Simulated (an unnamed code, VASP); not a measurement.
# ZnSnP2: VASP beside the unnamed code

```
Zn Sn P
1.0
     3.98880    0.00000    0.00000
     0.00000    3.98880    0.00000
     0.00000    0.00000    5.60688
Zn Sn P
1 1 2
Direct
  0.00000 0.00000 0.00000
  0.50000 0.50000 0.50000
  0.00000 0.50000 0.22652
  0.50000 0.00000 0.77348
```

Change from the starting cell: hydrostatic strain -0.4%.

Alike in both runs: task single point; functional HSE06; k mesh 4 × 4 × 4; no spin polarisation.

|  | VASP | unnamed code |
| --- | --- | --- |
| version | VASP 6.6.1 | unnamed code |
| potentials or method | VASP PAW PBE potentials, release 64 (Zn, Sn_d, P) | plane waves, PAW |
| plane-wave cutoff (eV) | 400 | 420 |
| occupations | gaussian, width 0.01 eV | fixed |
| valence electrons in the cell | 36 | 36 |

The unnamed code gave:

| Quantity | Value |
| --- | --- |
| gap on the k mesh at the Fermi level (eV) | 1.35 |
| pressure (GPa) | 1.5 |
| traceless stress, the component that is largest in VASP (GPa) | -0.55 |
| rms of the force components (eV/Å) | 0.099 |

Problem. What did VASP give for the same quantities?

Solution. gap on the k mesh at the Fermi level (eV): 1.35; pressure (GPa): 1.2; traceless stress, the component that is largest in VASP (GPa): -0.56; rms of the force components (eV/Å): 0.106.

Atom by atom the forces differ by 0.008 eV/Å (rms over components). The unnamed code's warnings: stress exchange threshold loose, stress scf threshold loose.

Cost of the runs:

|  | VASP | unnamed code |
| --- | --- | --- |
| wall time | not given | 41 s |
| run on | 1 core | 4 threads |
| processor | Intel Xeon 8259CL | AMD EPYC 7R43 (Zen 3) |
| launch command | `mpirun -np 1 vasp_std > vasp.out` | `dft run input.yaml --threads 4 --pin off --max-ram 5529MiB --backend cpu --events-out ev --progress --plain --runs-dir out` |

Each time is that of a single run on a host shared with other jobs, which can slow it. A run may also have computed things that aren't shown. The unnamed code was a development build.
